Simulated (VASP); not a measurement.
Set up this calculation in VASP 6.6.1, as the native input.

```
Task                   : single point
Functional             : PBE
Potentials or basis    : VASP PAW PBE potentials, release 64 (B, N)
Cutoff                 : 600 eV
k mesh                 : 12 × 12 × 4
Occupations            : gaussian, width 0.05 eV
Spin                   : no spin polarisation
Dipole correction      : no
Further INCAR settings : ALGO = Normal; EDIFF = 1e-06; NBANDS = 16
```

The structure of BN lies in POSCAR:

```
BN
1.0
    2.3787921191      0.0000000000      0.0000000000
   -1.1893960596      2.0600944054      0.0000000000
    0.0000000000      0.0000000000      6.9942600000
B N
2 2
Direct
    0.3333333333      0.6666666667      0.2500000000
    0.6666666667      0.3333333333      0.7500000000
    0.3333333333      0.6666666667      0.7500000000
    0.6666666667      0.3333333333      0.2500000000
```

This cell differs from its parent crystal: strain -0.050 along x and y, +0.050 along z.

One way to write it, as run:

INCAR

```
SYSTEM = BN
  PREC = Accurate
  ENCUT = 600
  EDIFF = 1E-6
  ISMEAR = 0
  SIGMA = 0.05
  LREAL = .FALSE.
  LASPH = .TRUE.
  NELM = 120
  ALGO = Normal
  ISIF = 2
  LWAVE = .FALSE.
  LCHARG = .FALSE.
  GGA = PE
  NBANDS = 16
  GGA_COMPAT = .FALSE.
```

KPOINTS

```
Automatic mesh
0
G
  12 12 4
  0 0 0
```

Potentials or basis: VASP PAW PBE potentials, release 64 (B, N).

Run with:

```bash
$ cat potpaw_PBE.64/B/POTCAR potpaw_PBE.64/N/POTCAR > POTCAR
$ mpirun -np 1 vasp_std > vasp.out
```

Results of the run:

- Pressure: 47.0 GPa
- Band gap on the k mesh: 4.61 eV (least direct gap 5.05 eV)

Caveat: the cell differs from its parent crystal (strain -0.050 along x and y, +0.050 along z); the stress differs along the axes, from 1 to 70 GPa; this functional lacks dispersion, which binds layers or chains, so the pressure and a relaxed spacing across them are unreliable.

Wall time 29 s on 1 thread of Intel(R) Xeon(R) Processor (Emerald Rapids), with other jobs on the host, peak memory 0.17 GiB.
